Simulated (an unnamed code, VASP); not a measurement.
**TaF: VASP beside the unnamed code**

File INCAR:

```
  PREC = Accurate
  ENCUT = 600
  EDIFF = 1E-7
  ISMEAR = 0
  SIGMA = 0.2
  LREAL = False
  LASPH = True
  NELM = 120
  ALGO = Normal
  ISIF = 3
  LWAVE = False
  LCHARG = False
  GGA = PE
  IBRION = 2
  NSW = 36
  EDIFFG = -0.08
  GGA_COMPAT = False
  NELMIN = 4
```

File KPOINTS:

```
regular mesh
0
Gamma
  9 9 5
```

File POSCAR:

```
TaF
1.0
    2.5578485600      0.0000000000      0.0000000000
   -1.2789242800      2.2151618300      0.0000000000
    0.0000000000      0.0000000000      4.4070971400
Ta F
1 1
Direct
    0.0000000000      0.0000000000      0.5000000000
    0.6666666700      0.3333333300      0.0000000000
```

Input for the unnamed code:

```yaml
crystal:
  lattice:
    - [2.55784856, 0.0, 0.0]
    - [-1.27892428, 2.21516183, 0.0]
    - [0.0, 0.0, 4.40709714]
  atoms:
    - { symbol: Ta, position: [0.0, 0.0, 0.5] }
    - { symbol: F, position: [0.66666667, 0.33333333, 0.0] }
basis:
  ecutwfc: 420
kpoints:
  mp_grid: { grid: [9, 9, 5] }
hamiltonian:
  xc: pbe
scf:
  occupations: { method: gaussian, width: 0.2 }
  lower_state_search: "off"
output:
  forces: true
  stress: true
  eigenvalues: true
relax:
  adjacent_minimum: "off"
  f_tol: 0.08
  max_steps: 16
  cell: { stress_tol: 0.8 }
```

Alike in both runs: task relaxation of cell and atoms; functional PBE; k mesh 9 × 9 × 5; occupations gaussian, width 0.2 eV; no spin polarisation.

```csv
,VASP,unnamed code
version,VASP 6.6.1,unnamed code
potentials or method,"VASP PAW PBE potentials, release 64 (Ta_pv, F)","scalar-relativistic, plane waves, PAW"
plane-wave cutoff (eV),600,420
valence electrons in the cell,18,20
```

VASP gave:

| Quantity | Value |
| --- | --- |
| gap on the k mesh at the Fermi level, each at its own relaxed structure (eV) | none |
| relaxed volume (Å³/atom) | 13.97 |
| relaxed length of the cell vector where the two differ most in proportion (Å) | 2.788 |

Which values does the unnamed code return?

gap on the k mesh at the Fermi level, each at its own relaxed structure (eV): none; relaxed volume (Å³/atom): 13.99; relaxed length of the cell vector where the two differ most in proportion (Å): 2.790.

A gap of «none» marks a metal or a gap that the smearing closes. VASP's potentials hold 18 valence electrons a cell and the unnamed code's 20, so a difference there can come from the potentials and not from the codes.

Neither program's run includes spin-orbit coupling.

Cost of the runs:

|  | VASP | unnamed code |
| --- | --- | --- |
| wall time | not given | 13 s |
| run on | 1 core | 1 thread |
| processor | Intel Xeon 8481C | Arm Neoverse V2 |
| launch command | `mpirun -np 1 vasp_std > vasp.out` | `dft run input.yaml --threads 1 --pin off --max-ram 2560MiB --backend cpu --events-out ev --progress --plain --runs-dir out` |

Each run was timed once on a shared host, so it is rough. The unnamed code's time covers its whole relaxation, of 8 steps. The unnamed code was a development build. These times show the scale of the cost.
